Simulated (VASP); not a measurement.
Set up this calculation in VASP 6.6.1, as the native input.

| Quantity | Value |
| --- | --- |
| Task | relaxation of shape and atoms at fixed volume |
| Functional | PBE |
| Potentials or basis | VASP PAW PBE potentials, release 64 (Se) |
| Cutoff | 600 eV |
| k mesh | 6 × 6 × 6 |
| Occupations | gaussian, width 0.02 eV |
| Spin | no spin polarisation |
| Dipole correction | no |
| Further INCAR settings | ALGO = Normal; EDIFF = 1e-06; IBRION = 2; EDIFFG = -0.01; NSW = 50; ISIF = 4 |

The structure of Se lies in POSCAR:

```
Se
1.0
    4.4799981464      0.0000000000      0.0000000000
   -2.2399990732      3.8797922037      0.0000000000
    0.0000000000      0.0000000000      4.9927029735
Se
3
Direct
    0.2185979076      0.0000000000      0.3333333333
    0.0000000000      0.2185979076      0.6666666667
    0.7814020924      0.7814020924      0.0000000000
```

These files were run (other wordings do the same):

INCAR

```
ALGO = Normal ; EDIFF = 1E-6
EDIFFG = -0.01 ; ENCUT = 600
GGA = PE ; IBRION = 2
ISIF = 4 ; ISMEAR = 0
LASPH = T ; LCHARG = F
LREAL = F ; LWAVE = F
NELM = 80 ; NSW = 50
PREC = Accurate ; SIGMA = 0.02
```

KPOINTS

```
k-points
0
Gamma
  6 6 6
```

Potentials or basis: VASP PAW PBE potentials, release 64 (Se).

Launch:

```bash
$ cat potpaw_PBE.64/Se/POTCAR > POTCAR
$ mpirun -np 1 vasp_std > vasp.out
```

Results of the run:

The energy gained by relaxing is 4.3 meV/atom and the ionic steps are 6. The pressure after relaxing is 0.2 GPa. The largest force after relaxing is 0.004 eV/Å and the band gap on the k mesh is 0.95 eV (least direct gap 1.14 eV).

Run time: 92 s on 1 thread of Intel(R) Xeon(R) Platinum 8488C (Sapphire Rapids) (shared host), peak memory 0.23 GiB.
